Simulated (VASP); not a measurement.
Input of a VASP 6.6.1 run:

The input INCAR:

```
SYSTEM = Ga8P7N
PREC     = Accurate       ! precision mode
ENCUT    = 600            ! plane-wave cutoff, eV
EDIFF    = 1E-6           ! SCF threshold, eV
ISMEAR   = -1             ! smearing method
SIGMA    = 0.05           ! smearing width, eV
LREAL    = .False.        ! projectors in reciprocal space
LASPH    = .True.         ! aspherical terms in the spheres
NELM     = 120            ! most SCF steps
ALGO     = Normal         ! electronic algorithm
ISIF     = 2              ! what is computed and relaxed
LWAVE    = .False.        ! write WAVECAR
LCHARG   = .False.        ! write CHGCAR
GGA      = PS             ! functional
NBANDS   = 86             ! bands
NELECT   = 143.0        
ISYM     = 0            
GGA_COMPAT= .False.
```

Contents of KPOINTS:

```
Automatic mesh
0
Gamma
  1 1 1
  0.25 0.25 0.25
```

File POSCAR:

```
Ga8P7N
1.0
    0.0000000000      5.2974330000      5.2974330000
    5.2974330000      0.0000000000      5.2974330000
    5.2974330000      5.2974330000      0.0000000000
Ga P N
8 7 1
Direct
    0.0012000000      0.0016600000      0.9940050000
    0.4969980000      0.4996130000      0.5022400000
    0.9961040000      0.9972560000      0.5025300000
    0.5038330000      0.4981010000      0.0007930000
    0.9994270000      0.5024660000      0.9987830000
    0.4985480000      0.0064760000      0.4938510000
    0.4983730000      0.9981590000      0.0014800000
    0.0034810000      0.4976380000      0.5005670000
    0.1277620000      0.1267200000      0.1229960000
    0.6258910000      0.6272790000      0.6270460000
    0.1217570000      0.1241790000      0.6278900000
    0.6334790000      0.6247600000      0.1223540000
    0.1257500000      0.6276840000      0.1168650000
    0.6203790000      0.1243730000      0.1284560000
    0.1238840000      0.6289270000      0.6244300000
    0.6239870000      0.1251580000      0.6219640000
```

Potentials or basis: VASP PAW PBE potentials, release 64 (Ga_d, P, N).

Command:

```bash
$ cat potpaw_PBE.64/Ga_d/POTCAR potpaw_PBE.64/P/POTCAR potpaw_PBE.64/N/POTCAR > POTCAR
$ mpirun -np 1 vasp_std > vasp.out
```

(1) What does it give for the largest force?

Answers

(1) 2.479 eV/Å.

Caveat: the k points lie up to 0.51 Å⁻¹ apart, too coarse for converged energies and pressures of a metal; the cell carries a net charge on a neutralising background, which shifts energy and pressure; the PAW data sets were made with another functional, which shifts forces and pressure a little; an odd number of electrons without spin polarisation forces a metal; a magnetic or distorted state may lie lower.

Timing: the PBEsol single point behind this (16 atoms in its input) needed 4.6 min on one MPI rank of Intel Xeon 8481C. The host was shared with other jobs.
